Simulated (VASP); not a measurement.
# As in VASP: single point with revPBE+D3(BJ)

Aim: the single point of As with revPBE+D3(BJ).

Everything below comes from runs of VASP 6.6.1. Logs are shortened: lines on timing, memory, paths and dates and some standing lists are left out, and cuts for length are marked.

**1. The cell of the first run**

The cell holds a slab with vacuum, 2 atoms: a = 3.545 Å, b = 3.545 Å, c = 22.060 Å, α = 90.00°, β = 90.00°, γ = 120.00°.

**2. Single point, revPBE+D3(BJ)**

Input file INCAR:

```
ALGO     = Normal         # electronic algorithm
DIPOL    = 0.5 0.5 0.617
EDIFF    = 1E-6           # SCF threshold, eV
ENCUT    = 400            # plane-wave cutoff, eV
GGA      = RE             # functional
GGA_COMPAT= F            
IDIPOL   = 3            
ISIF     = 2              # what is computed and relaxed
ISMEAR   = 0              # smearing method
IVDW     = 12             # dispersion correction
LASPH    = T              # aspherical terms in the spheres
LCHARG   = F              # write CHGCAR
LDIPOL   = T            
LREAL    = F              # projectors in reciprocal space
LWAVE    = F              # write WAVECAR
NBANDS   = 12             # bands
NELM     = 120            # most SCF steps
NELMDL   = -8           
PREC     = Accurate       # precision mode
SIGMA    = 0.04           # smearing width, eV
```

Input file KPOINTS:

```
k-points
0
Gamma
  12 12 1
```

Input file POSCAR:

```
As
1.0
    3.5447366952      0.0000000000      0.0000000000
   -1.7723683476      3.0698320278      0.0000000000
    0.0000000000      0.0000000000     22.0600000000
As
2
Direct
    0.0000000000      0.0000000000      0.5847661052
    0.6666666667      0.3333333333      0.6484888770
```

Potentials or basis: VASP PAW PBE potentials, release 64 (As).

Run with:

```bash
$ cat potpaw_PBE.64/As/POTCAR > POTCAR
$ mpirun -np 1 vasp_std > vasp.out
```

OUTCAR:

```text
EDIFF = 1E-6
   ENCUT = 400
   GGA = RE
   ISIF = 2
   ISMEAR = 0
   IVDW = 12
   LASPH = T
   LREAL = F
   NELM = 120
   NELMDL = -8
   PREC = Accurate
 IVDW          = 12

 ion  position               nearest neighbor table
   1  0.000  0.000  0.585-   2 2.48   2 2.48   2 2.48
   2  0.667  0.333  0.648-   1 2.48   1 2.48   1 2.48

  LATTYP: Found a hexagonal cell.
 ALAT       =     3.5447366952
 C/A-ratio  =     6.2233113195

  Lattice vectors:

 A1 = (   3.5447366952,   0.0000000000,   0.0000000000)
 A2 = (  -1.7723683476,   3.0698320278,   0.0000000000)
 A3 = (   0.0000000000,   0.0000000000,  22.0600000000)

Analysis of symmetry for initial positions (statically):
=====================================================================
 Subroutine PRICEL returns:
 Original cell was already a primitive cell.

 Routine SETGRP: Setting up the symmetry group for a
 hexagonal supercell.

 Subroutine GETGRP returns: Found 12 space group operations
 (whereof  6 operations were pure point group operations)
 out of a pool of 24 trial point group operations.

The static configuration has the point symmetry C_3v.
 The point group associated with its full space group is D_3d.

Analysis of symmetry for dynamics (positions and initial velocities):
=====================================================================
 Subroutine PRICEL returns:
 Original cell was already a primitive cell.

 Routine SETGRP: Setting up the symmetry group for a
 hexagonal supercell.

 Subroutine GETGRP returns: Found 12 space group operations
 (whereof  6 operations were pure point group operations)
 out of a pool of 24 trial point group operations.

The dynamic configuration has the point symmetry C_3v.
 The point group associated with its full space group is D_3d.

 Subroutine INISYM returns: Found 12 space group operations
 (whereof  6 operations are pure point group operations),
 and found     1 'primitive' translations

----------------------------------------------------------------------------------------

                                     Primitive cell

  volume of cell :     240.0513

  direct lattice vectors                    reciprocal lattice vectors
     3.544736695  0.000000000  0.000000000     0.282108401  0.162875361  0.000000000
    -1.772368348  3.069832028  0.000000000     0.000000000  0.325750722  0.000000000
     0.000000000  0.000000000 22.060000000     0.000000000  0.000000000  0.045330916

  length of vectors
     3.544736695  3.544736695 22.060000000     0.325750722  0.325750722  0.045330916

  position of ions in fractional coordinates (direct lattice)
     0.000000000  0.000000000  0.584766105
     0.666666667  0.333333333  0.648488877

  ion indices of the primitive-cell ions
   primitive index   ion index
                 1           1
                 2           2

----------------------------------------------------------------------------------------

 KPOINTS: k-points

Automatic generation of k-mesh.
 Grid dimensions read from file:
 generate k-points for:   12   12    1

 Generating k-lattice:

  Cartesian coordinates                     Fractional coordinates (reciprocal lattice)
     0.023509033  0.013572947  0.000000000     0.083333333  0.000000000  0.000000000
     0.000000000  0.027145894  0.000000000     0.000000000  0.083333333  0.000000000
     0.000000000  0.000000000  0.045330916     0.000000000  0.000000000  1.000000000

  Length of vectors
     0.027145894  0.027145894  0.045330916

  Shift w.r.t. Gamma in fractional coordinates (k-lattice)
     0.000000000  0.000000000  0.000000000

 Subroutine IBZKPT returns following result:
 ===========================================

 Found     19 irreducible k-points:

 Following reciprocal coordinates:
            Coordinates               Weight
  0.000000  0.000000  0.000000      1.000000
  0.083333 -0.000000  0.000000      6.000000
  0.166667 -0.000000  0.000000      6.000000
  0.250000 -0.000000  0.000000      6.000000
  0.333333  0.000000  0.000000      6.000000
  0.416667 -0.000000  0.000000      6.000000
[... 11 lines left out ...]
  0.333333  0.250000  0.000000     12.000000
  0.333333  0.333333  0.000000      2.000000
   k-points           NKPTS =     19   k-points in BZ     NKDIM =     19   number of bands    NBANDS=     12
   number of dos      NEDOS =    301   number of ions     NIONS =      2
   total plane-waves  NPLWV =  82944
   dimension x,y,z NGX =    24 NGY =   24 NGZ =  144
   dimension x,y,z NGXF=    48 NGYF=   48 NGZF=  288
   ions per type =               2
   NGX,Y,Z   is equivalent  to a cutoff of  11.26, 11.26, 10.85 a.u.
   NGXF,Y,Z  is equivalent  to a cutoff of  22.51, 22.51, 21.70 a.u.
 SYSTEM =  unknown system
   PREC   = accura    normal or accurate (medium, high low for compatibility)
   ISTART =      0    job   : 0-new  1-cont  2-samecut
   ICHARG =      2    charge: 1-file 2-atom 10-const
   ISPIN  =      1    spin polarized calculation?
   LNONCOLLINEAR =      F non collinear calculations
   LSORBIT =      F    spin-orbit coupling
   LASPH  =      T    aspherical Exc in radial PAW
   ENCUT  =  400.0 eV  29.40 Ry    5.42 a.u.   5.78  5.78 35.97*2*pi/ulx,y,z
   NELM   =    120;   NELMIN=  2; NELMDL= -8     # of ELM steps
   EDIFF  = 0.1E-05   stopping-criterion for ELM
   LREAL  =      F    real-space projection
   EDIFFG = 0.1E-04   stopping-criterion for IOM
   NSW    =      0    number of steps for IOM
   IBRION =     -1    ionic relax: 0-MD 1-quasi-New 2-CG
   NFREE  =      0    steps in history (QN), initial steepest desc. (CG)
   ISIF   =      2    stress and relaxation
   ISYM   =      2    0-nonsym 1-usesym 2-fastsym
   POTIM  = 0.5000    time-step for ionic-motion
   TEBEG  =    0.0;   TEEND  =   0.0 temperature during run
   PSTRESS=    0.0 pullay stress
   NELECT =      10.0000    total number of electrons
   NUPDOWN=      -1.0000    fix difference up-down
   EMIN   =  10.00;   EMAX   =-10.00  energy-range for DOS
   EFERMI =   0.00;   METHOD = LEGACY
   ISMEAR =     0;   SIGMA  =   0.04  broadening in eV -4-tet -1-fermi 0-gaus
   EFERMI_NEDOS =   21; number of points for ismear=-14 and -15
   IALGO  =     38    algorithm
   IMIX   =      4    mixing-type and parameters
     AMIX     =   0.40;   BMIX     =  1.00
     AMIX_MAG =   1.60;   BMIX_MAG =  1.00
  volume/ion in A,a.u.               =     120.03       809.97
  Fermi-wavevector in a.u.,A,eV,Ry     =   0.567510  1.072438  4.381995  0.322068
  Thomas-Fermi vector in A             =   1.606352
   LORBIT       =      0    0 simple, 1 ext, 2 COOP (PROOUT), +10 PAW based schemes
   GGA     = RE    functional components
   LHFCALC =     F    Hartree Fock is set to
   AEXX    =    0.0000 exact exchange contribution
   IVDW    =    12    specifies the selected vdW correction
   LEPSILON=     F    determine dielectric tensor
   LRPA    =     F    only Hartree local field effects (RPA)
 non-spin polarized calculation
 Gauss-broadening in eV      SIGMA  =   0.04
  energy-cutoff  :      400.00
  volume of cell :      240.05
 maximum number of plane-waves:      4382
 NGX is ok and might be reduce to    24

 dipolmoment           0.000000      0.000000     -0.000000 electrons x Angstroem

 number of electron      10.0000001 magnetization

 dipolmoment           0.000000      0.000000      0.000005 electrons x Angstroem

 Free energy of the ion-electron system (eV)
  ---------------------------------------------------
  ext. energy  EPLUGINS =         0.00000000
  ---------------------------------------------------
  free energy    TOTEN  =        -8.81310144 eV

  energy without entropy =       -8.81310144  energy(sigma->0) =       -8.81310144

 E-fermi :  -3.1262     XC(G=0):  -2.4166

 val. band max:       -3.3427141307   @ k =   0.0000   0.0000   0.0000
 cond. band min:      -1.8272078093   @ k =   0.3333   0.0000   0.0000
 fundamental gap:      1.5155063214
 Fermi energy:        -3.1261768668

 k-point     1 :       0.0000    0.0000    0.0000
  band No.  band energies     occupation
      1     -17.1812      2.00000
      2     -10.7370      2.00000
      3      -4.1778      2.00000
      4      -3.3427      2.00000
      5      -3.3427      2.00000
      6      -1.1784      0.00000
      7       0.1752      0.00000
      8       0.1752      0.00000
      9       1.2274      0.00000
     10       1.4165      0.00000
     11       2.0699      0.00000
     12       2.5055      0.00000

 k-point     2 :       0.0833   -0.0000    0.0000
  band No.  band energies     occupation
      1     -17.0845      2.00000
      2     -10.7122      2.00000
      3      -4.2693      2.00000
      4      -4.1273      2.00000
      5      -3.5648      2.00000
      6      -0.6180      0.00000
      7       0.1009      0.00000
      8       0.3962      0.00000
      9       1.3790      0.00000
     10       1.5319      0.00000
     11       2.1803      0.00000
     12       2.6231      0.00000

 k-point     3 :       0.1667   -0.0000    0.0000
  band No.  band energies     occupation
      1     -16.7972      2.00000
      2     -10.6843      2.00000
      3      -5.6815      2.00000
      4      -4.0528      2.00000
      5      -4.0123      2.00000
      6      -1.0789      0.00000
      7       0.8183      0.00000
      8       0.8208      0.00000
      9       1.7380      0.00000
     10       1.9174      0.00000
     11       2.5074      0.00000
     12       2.9537      0.00000

 k-point     4 :       0.2500   -0.0000    0.0000
  band No.  band energies     occupation
      1     -16.3291      2.00000
      2     -10.8228      2.00000
      3      -6.7882      2.00000
      4      -4.5651      2.00000
      5      -3.9839      2.00000
      6      -1.6721      0.00000
      7       0.9793      0.00000
      8       1.1032      0.00000
      9       2.0924      0.00000
     10       2.4413      0.00000
     11       3.0431      0.00000
     12       3.4360      0.00000

 k-point     5 :       0.3333    0.0000    0.0000
  band No.  band energies     occupation
      1     -15.7065      2.00000
      2     -11.3539      2.00000
      3      -7.2512      2.00000
      4      -4.9793      2.00000
      5      -4.2949      2.00000
      6      -1.8272      0.00000
      7       0.4179      0.00000
      8       1.1791      0.00000
      9       2.7867      0.00000
     10       3.0008      0.00000
     11       3.6260      0.00000
     12       4.1610      0.00000
[... 153 lines left out ...]
      1     -14.3123      2.00000
      2     -12.7441      2.00000
      3      -7.3389      2.00000
      4      -6.0188      2.00000
      5      -5.1377      2.00000
      6      -0.8575      0.00000
      7       0.3317      0.00000
      8       0.7334      0.00000
      9       3.3679      0.00000
     10       5.2161      0.00000
     11       5.3381      0.00000
     12       5.5911      0.00000

 k-point    17 :       0.2500    0.2500    0.0000
  band No.  band energies     occupation
      1     -14.7795      2.00000
      2     -12.1534      2.00000
      3      -7.3078      2.00000
      4      -6.5434      2.00000
      5      -4.5928      2.00000
      6      -0.8871      0.00000
      7       0.0404      0.00000
      8       1.6041      0.00000
      9       4.0274      0.00000
     10       4.0954      0.00000
     11       4.6251      0.00000
     12       5.0638      0.00000

 k-point    18 :       0.3333    0.2500    0.0000
  band No.  band energies     occupation
      1     -14.1060      2.00000
      2     -12.8298      2.00000
      3      -7.7396      2.00000
      4      -6.0398      2.00000
      5      -5.0998      2.00000
      6      -1.2966      0.00000
      7       0.6507      0.00000
      8       1.3157      0.00000
      9       4.4218      0.00000
     10       4.9825      0.00000
     11       5.0980      0.00000
     12       5.6406      0.00000

 k-point    19 :       0.3333    0.3333    0.0000
  band No.  band energies     occupation
      1     -13.4481      2.00000
      2     -13.4481      2.00000
      3      -7.9870      2.00000
      4      -5.5476      2.00000
      5      -5.5476      2.00000
      6      -1.5576      0.00000
      7       1.1543      0.00000
      8       1.1543      0.00000
      9       4.7199      0.00000
     10       5.7103      0.00000
     11       5.7103      0.00000
     12       6.4184      0.00000

------------------------ aborting loop because EDIFF is reached ----------------------------------------

 vacuum level on the upper side and lower side of the slab       (xc-potential included)        -0.008        -0.007

 Edisp (eV)   -0.87686

 E8    (eV) :    -0.6298

  FORCE on cell =-STRESS in cart. coord.  units (eV):
  Direction    XX          YY          ZZ          XY          YZ          ZX
  --------------------------------------------------------------------------------------
  -------------------------------------------------------------------------------------
  Total       0.35023     0.35023     0.19319     0.00000     0.00000     0.00000
  in kB       2.33755     2.33755     1.28938     0.00000     0.00000     0.00000
  external pressure =        1.99 kB  Pullay stress =        0.00 kB

 VOLUME and BASIS-vectors are now :
 -----------------------------------------------------------------------------
  energy-cutoff  :      400.00
  volume of cell :      240.05
      direct lattice vectors                 reciprocal lattice vectors
     3.544736695  0.000000000  0.000000000     0.282108401  0.162875361  0.000000000
    -1.772368348  3.069832028  0.000000000     0.000000000  0.325750722  0.000000000
     0.000000000  0.000000000 22.060000000     0.000000000  0.000000000  0.045330916

 POSITION                                       TOTAL-FORCE (eV/Angst)
 -----------------------------------------------------------------------------------
      0.00000      0.00000     12.89994         0.000000     -0.000000     -0.142966
      1.77237      1.02328     14.30566        -0.000000      0.000000      0.142966
 -----------------------------------------------------------------------------------
    total drift:                               -0.000000      0.000000      0.000041

  FREE ENERGIE OF THE ION-ELECTRON SYSTEM (eV)
  ---------------------------------------------------
  free  energy   TOTEN  =        -9.6899625714 eV

  energy  without entropy=       -9.6899625714  energy(sigma->0) =       -9.68996257

 vacuum level on the upper side and lower side of the slab         1.742         1.742
```

It took 57 s on 1 thread of Intel Xeon 8481C, shared host; peak memory 0.27 GiB.

What came out:

| Property | Result |
| --- | --- |
| Free energy | -9.6900 eV |
| Largest force | 0.143 eV/Å |
| Band gap on the k mesh | 1.52 eV (least direct gap 2.16 eV) |
| Dispersion energy per atom | -0.438 eV |

Forces in eV/Å, atoms in the order of the input:
```
As   0.000  0.000 -0.143
As   0.000  0.000  0.143
```

Caveat: the PAW data sets were made with another functional, which shifts forces and pressure a little.
